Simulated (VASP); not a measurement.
# Ag2O (Pn-3m) in VASP: a series of runs, part 3 of 3

VASP 6.6.1.

**4. Single point, PBE**

This run uses another cell than the first one, of 17.93 Å³/atom.

INCAR reads:

```
SYSTEM = Ag2O
PREC = Accurate
ENCUT = 600
EDIFF = 1E-6
ISMEAR = -1
SIGMA = 0.02
LREAL = .False.
LASPH = .True.
NELM = 120
ALGO = Normal
ISIF = 2
LWAVE = .False.
LCHARG = .False.
GGA = PE
NBANDS = 37
GGA_COMPAT = .False.
```

KPOINTS reads:

```
regular mesh
0
Gamma
  6 6 6
  0 0 0
```

POSCAR reads:

```
Ag2O
1.0
    4.7561153287      0.0000000000      0.0000000000
    0.0000000000      4.7561153287      0.0000000000
    0.0000000000      0.0000000000      4.7561153287
Ag O
4 2
Direct
    0.2500000000      0.2500000000      0.2500000000
    0.2500000000      0.7500000000      0.7500000000
    0.7500000000      0.7500000000      0.2500000000
    0.7500000000      0.2500000000      0.7500000000
    0.0000000000      0.0000000000      0.0000000000
    0.5000000000      0.5000000000      0.5000000000
```

Potentials or basis: VASP PAW PBE potentials, release 64 (Ag, O).

Run with:

```bash
> cat potpaw_PBE.64/Ag/POTCAR potpaw_PBE.64/O/POTCAR > POTCAR
> mpirun -np 1 vasp_std > vasp.out
```

OUTCAR:

```text
SYSTEM = Ag2O
   PREC = Accurate
   ENCUT = 600
   EDIFF = 1E-6
   ISMEAR = -1
   LREAL = .False.
   LASPH = .True.
   NELM = 120
   ISIF = 2
   GGA = PE

 ion  position               nearest neighbor table
   1  0.250  0.250  0.250-   5 2.06   6 2.06   4 3.36   2 3.36   3 3.36   2 3.36   4 3.36   2 3.36
                             3 3.36   2 3.36   3 3.36   4 3.36   4 3.36   3 3.36
   2  0.250  0.750  0.750-   5 2.06   6 2.06   4 3.36   1 3.36   3 3.36   1 3.36   3 3.36   1 3.36
                             4 3.36   1 3.36   3 3.36   4 3.36   3 3.36   4 3.36
   3  0.750  0.750  0.250-   5 2.06   6 2.06   4 3.36   1 3.36   2 3.36   2 3.36   4 3.36   1 3.36
                             4 3.36   4 3.36   1 3.36   2 3.36   2 3.36   1 3.36
   4  0.750  0.250  0.750-   5 2.06   6 2.06   3 3.36   1 3.36   2 3.36   1 3.36   3 3.36   2 3.36
                             3 3.36   3 3.36   1 3.36   2 3.36   1 3.36   2 3.36
   5  0.000  0.000  0.000-   1 2.06   2 2.06   3 2.06   4 2.06
   6  0.500  0.500  0.500-   1 2.06   2 2.06   3 2.06   4 2.06

  LATTYP: Found a simple cubic cell.
 ALAT       =     4.7561153287

  Lattice vectors:

 A1 = (   4.7561153287,   0.0000000000,   0.0000000000)
 A2 = (   0.0000000000,   4.7561153287,   0.0000000000)
 A3 = (   0.0000000000,   0.0000000000,   4.7561153287)

Analysis of symmetry for initial positions (statically):
=====================================================================
 Subroutine PRICEL returns:
 Original cell was already a primitive cell.

 Routine SETGRP: Setting up the symmetry group for a
 simple cubic supercell.

 Subroutine GETGRP returns: Found 48 space group operations
 (whereof 24 operations were pure point group operations)
 out of a pool of 48 trial point group operations.

The static configuration has the point symmetry T_d .
 The point group associated with its full space group is O_h .

Analysis of symmetry for dynamics (positions and initial velocities):
=====================================================================
 Subroutine PRICEL returns:
 Original cell was already a primitive cell.

 Routine SETGRP: Setting up the symmetry group for a
 simple cubic supercell.

 Subroutine GETGRP returns: Found 48 space group operations
 (whereof 24 operations were pure point group operations)
 out of a pool of 48 trial point group operations.

The dynamic configuration has the point symmetry T_d .
 The point group associated with its full space group is O_h .

 Subroutine INISYM returns: Found 48 space group operations
 (whereof 24 operations are pure point group operations),
 and found     1 'primitive' translations

----------------------------------------------------------------------------------------

                                     Primitive cell

  volume of cell :     107.5863

  direct lattice vectors                    reciprocal lattice vectors
     4.756115329  0.000000000  0.000000000     0.210255625  0.000000000  0.000000000
     0.000000000  4.756115329  0.000000000     0.000000000  0.210255625  0.000000000
     0.000000000  0.000000000  4.756115329     0.000000000  0.000000000  0.210255625

  length of vectors
     4.756115329  4.756115329  4.756115329     0.210255625  0.210255625  0.210255625

  position of ions in fractional coordinates (direct lattice)
     0.250000000  0.250000000  0.250000000
     0.250000000  0.750000000  0.750000000
     0.750000000  0.750000000  0.250000000
     0.750000000  0.250000000  0.750000000
[... 44 lines left out ...]
  0.166667  0.166667  0.000000     12.000000
  0.333333  0.166667  0.000000     24.000000
[... 12 lines left out ...]
  0.500000  0.500000  0.333333      6.000000
  0.500000  0.500000  0.500000      1.000000
   k-points           NKPTS =     20   k-points in BZ     NKDIM =     20   number of bands    NBANDS=     37
   number of dos      NEDOS =    301   number of ions     NIONS =      6
   total plane-waves  NPLWV =  64000
   dimension x,y,z NGX =    40 NGY =   40 NGZ =   40
   dimension x,y,z NGXF=    80 NGYF=   80 NGZF=   80
   ions per type =               4   2
   NGX,Y,Z   is equivalent  to a cutoff of  13.98, 13.98, 13.98 a.u.
   NGXF,Y,Z  is equivalent  to a cutoff of  27.96, 27.96, 27.96 a.u.
 SYSTEM =  Ag2O
   PREC   = accura    normal or accurate (medium, high low for compatibility)
   ISTART =      0    job   : 0-new  1-cont  2-samecut
   ICHARG =      2    charge: 1-file 2-atom 10-const
   ISPIN  =      1    spin polarized calculation?
   LNONCOLLINEAR =      F non collinear calculations
   LSORBIT =      F    spin-orbit coupling
   LASPH  =      T    aspherical Exc in radial PAW
   ENCUT  =  600.0 eV  44.10 Ry    6.64 a.u.   9.50  9.50  9.50*2*pi/ulx,y,z
   NELM   =    120;   NELMIN=  2; NELMDL= -5     # of ELM steps
   EDIFF  = 0.1E-05   stopping-criterion for ELM
   LREAL  =      F    real-space projection
   EDIFFG = 0.1E-04   stopping-criterion for IOM
   NSW    =      0    number of steps for IOM
   IBRION =     -1    ionic relax: 0-MD 1-quasi-New 2-CG
   NFREE  =      0    steps in history (QN), initial steepest desc. (CG)
   ISIF   =      2    stress and relaxation
   ISYM   =      2    0-nonsym 1-usesym 2-fastsym
   POTIM  = 0.5000    time-step for ionic-motion
   TEBEG  =    0.0;   TEEND  =   0.0 temperature during run
   PSTRESS=    0.0 pullay stress
   NELECT =      56.0000    total number of electrons
   NUPDOWN=      -1.0000    fix difference up-down
   EMIN   =  10.00;   EMAX   =-10.00  energy-range for DOS
   EFERMI =   0.00;   METHOD = LEGACY
   ISMEAR =    -1;   SIGMA  =   0.02  broadening in eV -4-tet -1-fermi 0-gaus
   EFERMI_NEDOS =   21; number of points for ismear=-14 and -15
   IALGO  =     38    algorithm
   IMIX   =      4    mixing-type and parameters
     AMIX     =   0.40;   BMIX     =  1.00
     AMIX_MAG =   1.60;   BMIX_MAG =  1.00
  volume/ion in A,a.u.               =      17.93       121.00
  Fermi-wavevector in a.u.,A,eV,Ry     =   1.316897  2.488574 23.595463  1.734218
  Thomas-Fermi vector in A             =   2.446976
   LORBIT       =      0    0 simple, 1 ext, 2 COOP (PROOUT), +10 PAW based schemes
   GGA     = PE    functional components
   LHFCALC =     F    Hartree Fock is set to
   AEXX    =    0.0000 exact exchange contribution
   IVDW    =     0    specifies the selected vdW correction
   LEPSILON=     F    determine dielectric tensor
   LRPA    =     F    only Hartree local field effects (RPA)
 non-spin polarized calculation
  energy-cutoff  :      600.00
  volume of cell :      107.59
 maximum number of plane-waves:      3695
 NGX is ok and might be reduce to    40

 number of electron      55.9999995 magnetization

 Free energy of the ion-electron system (eV)
  ---------------------------------------------------
  ext. energy  EPLUGINS =         0.00000000
  ---------------------------------------------------
  free energy    TOTEN  =       -21.43145252 eV

  energy without entropy =      -21.43097708  energy(sigma->0) =      -21.43121480

 E-fermi :   4.4326     XC(G=0): -10.4069

 val. band max:        4.4090232915   @ k =   0.0000   0.0000   0.0000
 cond. band min:       4.7393206130   @ k =   0.1667   0.0000   0.0000
 fundamental gap:      0.3302973216
 Fermi energy:         4.4325756250

 k-point     1 :       0.0000    0.0000    0.0000
  band No.  band energies     occupation
      1     -14.2960      2.00000
      2     -13.6503      2.00000
      3      -2.2603      2.00000
      4      -2.2603      2.00000
      5      -2.2603      2.00000
      6      -0.0843      2.00000
[... 789 lines left out ...]
     36      10.4591      0.00000
     37      17.1764      0.00000

------------------------ aborting loop because EDIFF is reached ----------------------------------------

  FORCE on cell =-STRESS in cart. coord.  units (eV):
  Direction    XX          YY          ZZ          XY          YZ          ZX
  --------------------------------------------------------------------------------------
  -------------------------------------------------------------------------------------
  Total        1.6872456      1.6872456      1.6872456     -0.0000000      0.0000000     -0.0000000
  in kB       25.1264862     25.1264862     25.1264862     -0.0000000      0.0000000     -0.0000000
  external PRESSURE =      25.1264862 kB  Pullay stress =       0.0000000 kB

 VOLUME and BASIS-vectors are now :
 -----------------------------------------------------------------------------
  energy-cutoff  :      600.00
  volume of cell :      107.59
      direct lattice vectors                 reciprocal lattice vectors
     4.756115329  0.000000000  0.000000000     0.210255625  0.000000000  0.000000000
     0.000000000  4.756115329  0.000000000     0.000000000  0.210255625  0.000000000
     0.000000000  0.000000000  4.756115329     0.000000000  0.000000000  0.210255625

 POSITION                                       TOTAL-FORCE (eV/Angst)
 -----------------------------------------------------------------------------------
      1.18903      1.18903      1.18903        -0.000000      0.000000      0.000000
      1.18903      3.56709      3.56709         0.000000      0.000000     -0.000000
      3.56709      3.56709      1.18903         0.000000     -0.000000     -0.000000
      3.56709      1.18903      3.56709        -0.000000     -0.000000      0.000000
      0.00000      0.00000      0.00000        -0.000000     -0.000000     -0.000000
      2.37806      2.37806      2.37806        -0.000000     -0.000000     -0.000000
 -----------------------------------------------------------------------------------
    total drift:                                0.000000      0.000000     -0.000000

  FREE ENERGIE OF THE ION-ELECTRON SYSTEM (eV)
  ---------------------------------------------------
  free  energy   TOTEN  =       -21.4314525150 eV

  energy  without entropy=      -21.4309770846  energy(sigma->0) =      -21.43121480
```

Wall time 68 s (1 thread of Intel Xeon 6975P-C (Granite Rapids), shared host); peak memory 0.27 GiB.

What came out:

```yaml
Free_energy: -21.4315 eV
Pressure: 2.5 GPa
Band_gap_on_the_k_mesh: zero (filled and empty bands touch)
```

Caveat: semilocal functionals underestimate gaps, and a narrow one can read as zero.

**5. Summary**

```csv
level,cell,k mesh,cutoff (eV),gap on the mesh (eV),pressure (GPa)
r2SCAN,"a = 4.803 Å, 6 atoms",4 × 4 × 4,660,0.20,-2.4
r2SCAN,"a = 4.849 Å, 6 atoms",4 × 4 × 4,660,0.16,-4.3
PBE,"a = 4.756 Å, 6 atoms",6 × 6 × 6,600,none,2.5
```

Alike in all rows: task single point; potentials or basis VASP PAW PBE potentials, release 64 (Ag, O); no spin polarisation; smearing fermi-dirac 0.02 eV.

Caveats: semilocal functionals underestimate gaps, and a narrow one can read as zero; the PAW data sets were made with another functional, which shifts forces and pressure a little (at least some runs); the cell stands under tension (at least some runs).

Total energies depend on the potentials used, so only differences within one code and one set of settings carry meaning.

The gap in the log of VASP goes by the Fermi energy; the results here count the filled bands.